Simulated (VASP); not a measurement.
# LiH (Fm-3m) in VASP: further runs, part 2 of 2

VASP 6.6.1.

**3. Elastic constants, PBE**

This run uses another cell than the first one, of 8.82 Å³/atom.

The input, INCAR:

```
PREC = Accurate ; ENCUT = 600
EDIFF = 1E-8 ; ISMEAR = 0
SIGMA = 0.01 ; LREAL = False
LASPH = True ; NELM = 80
ALGO = Normal ; ISIF = 3
LWAVE = False ; LCHARG = False
GGA = PE ; NBANDS = 9
IBRION = 6 ; NFREE = 2
POTIM = 0.015 ; NSW = 1
```

The input, KPOINTS:

```
regular mesh
0
Gamma
  10 10 10
```

The input, POSCAR:

```
LiH
1.0
    0.0000000000      2.0661000000      2.0661000000
    2.0661000000      0.0000000000      2.0661000000
    2.0661000000      2.0661000000      0.0000000000
Li H
1 1
Direct
    0.0000000000      0.0000000000      0.0000000000
    0.5000000000      0.5000000000      0.5000000000
```

Potentials or basis: VASP PAW PBE potentials, release 64 (Li_sv, H).

Run with:

```sh
$ cat potpaw_PBE.64/Li_sv/POTCAR potpaw_PBE.64/H/POTCAR > POTCAR
$ mpirun -np 1 vasp_std > vasp.out
```

OUTCAR:

```text
PREC = Accurate
   ENCUT = 600
   EDIFF = 1E-8
   ISMEAR = 0
   LREAL = False
   LASPH = True
   NELM = 80
   ISIF = 3
   GGA = PE
   IBRION = 6
   NFREE = 2
   POTIM = 0.015
   NSW = 1

 ion  position               nearest neighbor table
   1  0.000  0.000  0.000-
   2  0.500  0.500  0.500-

  LATTYP: Found a face centered cubic cell.
 ALAT       =     4.1322000000

  Lattice vectors:

 A1 = (   0.0000000000,   2.0661000000,   2.0661000000)
 A2 = (   2.0661000000,   0.0000000000,   2.0661000000)
 A3 = (   2.0661000000,   2.0661000000,   0.0000000000)

Analysis of symmetry for initial positions (statically):
=====================================================================
 Subroutine PRICEL returns:
 Original cell was already a primitive cell.

 Routine SETGRP: Setting up the symmetry group for a
 face centered cubic supercell.

 Subroutine GETGRP returns: Found 48 space group operations
 (whereof 48 operations were pure point group operations)
 out of a pool of 48 trial point group operations.

The static configuration has the point symmetry O_h .

Analysis of symmetry for dynamics (positions and initial velocities):
=====================================================================
 Subroutine PRICEL returns:
 Original cell was already a primitive cell.

[... 654 lines left out ...]
      1     -44.7037      2.00000
      2      -5.4097      2.00000
      3      14.6276      0.00000
      4      16.6665      0.00000
      5      16.6665      0.00000
      6      16.6709      0.00000
      7      21.2182      0.00000
      8      21.2183      0.00000
      9      21.2193      0.00000
[... 305 lines left out ...]
  FREE ENERGIE OF THE ION-ELECTRON SYSTEM (eV)
  ---------------------------------------------------
  free  energy   TOTEN  =        -6.1122120483 eV

  energy  without entropy=       -6.1122120483  energy(sigma->0) =       -6.11221205

 INTERNAL STRAIN TENSORS FROM STRAINED CELLS
 ============================================

 INTERNAL STRAIN TENSOR FOR ION    1 for displacements in x,y,z  (eV/Angst):
          X           Y           Z          XY          YZ          ZX
  --------------------------------------------------------------------------------
  x     0.00000     0.00000    -0.00000     0.00000     0.00000     0.00000
  y     0.00000     0.00000    -0.00000     0.00000     0.00000     0.00000
  z    -0.00000    -0.00000     0.00000    -0.00000     0.00000     0.00000

 INTERNAL STRAIN TENSORS FROM DISPLACED ATOMS
 ============================================

 INTERNAL STRAIN TENSOR FOR ION    1 for displacements in x,y,z  (eV/Angst):
          X           Y           Z          XY          YZ          ZX
  --------------------------------------------------------------------------------
  x     0.00000     0.00000     0.00000     0.00000     0.00000     0.00000
  y     0.00000     0.00000     0.00000     0.00000     0.00000     0.00000
  z     0.00000     0.00000     0.00000     0.00000     0.00000     0.00000

 INTERNAL STRAIN TENSOR FOR ION    2 for displacements in x,y,z  (eV/Angst):
          X           Y           Z          XY          YZ          ZX
  --------------------------------------------------------------------------------
  x     0.00000     0.00000     0.00000     0.00000     0.00000     0.00000
  y     0.00000     0.00000     0.00000     0.00000     0.00000     0.00000
  z     0.00000     0.00000     0.00000     0.00000     0.00000     0.00000

 Eigenvectors and eigenvalues of the dynamical matrix
 ----------------------------------------------------

   1 f  =   14.793125 THz    92.947945 2PiTHz  493.445534 cm-1    61.179421 meV
             X         Y         Z           dx          dy          dz
      0.000000  0.000000  0.000000    -0.357254   -0.000000    0.000000
      2.066100  2.066100  2.066100     0.934007   -0.000000    0.000000
[... 21 lines left out ...]
   6 f/i=    0.062052 THz     0.389887 2PiTHz    2.069848 cm-1     0.256628 meV
             X         Y         Z           dx          dy          dz
      0.000000  0.000000  0.000000     0.906447    0.223406   -0.028513
      2.066100  2.066100  2.066100     0.346712    0.085452   -0.010906

--------------------------------------------------------------------------------------------------------

 ELASTIC MODULI CONTR FROM IONIC RELAXATION (kBar)
 Direction    XX          YY          ZZ          XY          YZ          ZX
 --------------------------------------------------------------------------------
 XX           0.0000      0.0000      0.0000      0.0000      0.0000      0.0000
 YY           0.0000      0.0000      0.0000      0.0000      0.0000      0.0000
 ZZ           0.0000      0.0000      0.0000      0.0000      0.0000      0.0000
 XY           0.0000      0.0000      0.0000      0.0000      0.0000      0.0000
 YZ           0.0000      0.0000      0.0000      0.0000      0.0000      0.0000
 ZX           0.0000      0.0000      0.0000      0.0000      0.0000      0.0000
 --------------------------------------------------------------------------------

 TOTAL ELASTIC MODULI (kBar)
 Direction    XX          YY          ZZ          XY          YZ          ZX
 --------------------------------------------------------------------------------
 XX         612.7799    123.9005    123.9005     -0.0000      0.0000      0.0000
 YY         123.9005    612.7799    123.9005      0.0000      0.0000     -0.0000
 ZZ         123.9005    123.9005    612.7799      0.0000      0.0000     -0.0000
 XY          -0.0000      0.0000      0.0000    438.9993      0.0000     -0.0000
 YZ           0.0000      0.0000      0.0000      0.0000    438.9993     -0.0000
 ZX           0.0000     -0.0000     -0.0000     -0.0000     -0.0000    438.9993
 --------------------------------------------------------------------------------
```

stdout:

```text
POSCAR found type information on POSCAR LiH
 POSCAR found :  2 types and       2 ions
 scaLAPACK will be used
 LDA part: xc-table for (Slater+PW92), standard interpolation
 POSCAR, INCAR and KPOINTS ok, starting setup
 FFT: planning ... GRIDC
 FFT: planning ... GRID_SOFT
 FFT: planning ... GRID
 WAVECAR not read
 entering main loop
 Found     2 degrees of freedom:
 Adding 6 more for cell shape distortion
 Finite differences POTIM= 0.01500 DOF=   8
 bond charge predicted
 Finite differences progress:
 bond charge predicted
 Finite differences progress:
 bond charge predicted
 Finite differences progress:
 bond charge predicted
 Finite differences progress:
 bond charge predicted
 Finite differences progress:
 bond charge predicted
 Finite differences progress:
 bond charge predicted
 Finite differences progress:
 bond charge predicted
 Finite differences progress:
 bond charge predicted
 Finite differences progress:
 bond charge predicted
 Finite differences progress:
 bond charge predicted
 Finite differences progress:
 bond charge predicted
 Finite differences progress:
 bond charge predicted
 Finite differences progress:
 bond charge predicted
 Finite differences progress:
 bond charge predicted
 Finite differences progress:
 bond charge predicted
 Finite differences progress:
```

Wall time 4.7 min (1 thread of Intel Xeon 8259CL, shared host); peak memory 0.22 GiB.

What came out:

```
Elastic constants C11, C12, C44 : 58, 9, 44 GPa
Voigt bulk modulus              : 26 GPa
Highest phonon frequency at Γ   : 493 cm⁻¹
```

Phonon frequencies in cm⁻¹ (negative: imaginary):
```tsv
q point	frequencies
(0.000, 0.000, 0.000)	-2 -2 -2 493 493 493
```

Elastic tensor in Voigt notation (GPa, in the Cartesian axes of the cell as first typed):
```
58  9  9  0  0  0
 9 58  9  0  0  0
 9  9 58  0  0  0
 0  0  0 44  0  0
 0  0  0  0 44  0
 0  0  0  0  0 44
```

Clamped-ion elastic tensor (GPa):
```
58  9  9  0  0  0
 9 58  9  0  0  0
 9  9 58  0  0  0
 0  0  0 44  0  0
 0  0  0  0 44  0
 0  0  0  0  0 44
```

On the elastic constants: the cell is under a tension of 3.1 GPa (a pressure of −3.1 GPa), the mean of the first three numbers on OUTCAR's first "in kB" line. By convention, VASP's IBRION = 6 tables give the curvature of the energy in logarithmic strain, while the moduli and stability follow from the slopes of stress against strain. In a stressed cell the two differ by the pressure in the nine constants of the upper-left block (C11, C12, …, C33). So 3.1 GPa was taken from those nine, and the others, such as C44, are unchanged. That makes C11 58 GPa in place of 61, and the Voigt bulk modulus 26 GPa in place of 29. The table in the OUTCAR excerpt is as VASP printed it.

Caveat: the cell is under stress, which shifts elastic constants; the cutoff is under 1.25 times the usual one of these potentials, so pressure, stress and relaxed cells hold a basis-set (Pulay) error.
